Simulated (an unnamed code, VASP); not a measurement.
## One calculation of Zr3H, two programs

```
Zr H
1.0
     3.18934    0.00000    0.00000
    -1.59467    2.76205    0.00000
     0.00000    0.00000    8.17020
Zr H
3 1
Direct
  0.00000 0.00000 0.96743
  0.33333 0.66667 0.27767
  0.33333 0.66667 0.63687
  0.66667 0.33333 0.79457
```

Alike in both runs: functional PBE; k mesh 12 × 12 × 6; occupations gaussian, width 0.1 eV; no spin polarisation.

The unnamed code relaxed the structure, and its values are those at the end. VASP's run is a single point on that final structure, the one shown.

|  | VASP | unnamed code |
| --- | --- | --- |
| version | VASP 6.6.1 | unnamed code |
| potentials or method | VASP PAW PBE potentials, release 64 (Zr_sv, H) | scalar-relativistic, plane waves, PAW |
| plane-wave cutoff (eV) | 520 | 420 |
| valence electrons in the cell | 37 | 37 |

|  | VASP | unnamed code | unnamed code less VASP |
| --- | --- | --- | --- |
| gap on the k mesh at the Fermi level (eV) | none | none | - |
| pressure (GPa) | 0.0 | 0.0 | -0.01 |

A gap of «none» marks a metal or a gap that the smearing closes.

Run times:

|  | unnamed code | VASP |
| --- | --- | --- |
| wall time | 52 s | not given |
| run on | 1 thread | 1 core |
| processor | Intel Xeon 6975P-C (Granite Rapids) | Intel Xeon Platinum 8488C (Sapphire Rapids) |
| launch command | `dft run input.yaml --threads 1 --pin off --max-ram 2560MiB --backend cpu --events-out ev --progress --plain --runs-dir out` | `mpirun -np 1 vasp_std > vasp.out` |

Each time is that of a single run on a host shared with other jobs, which can slow it. The unnamed code's time covers its whole relaxation, of 7 steps. The unnamed code was a development build.
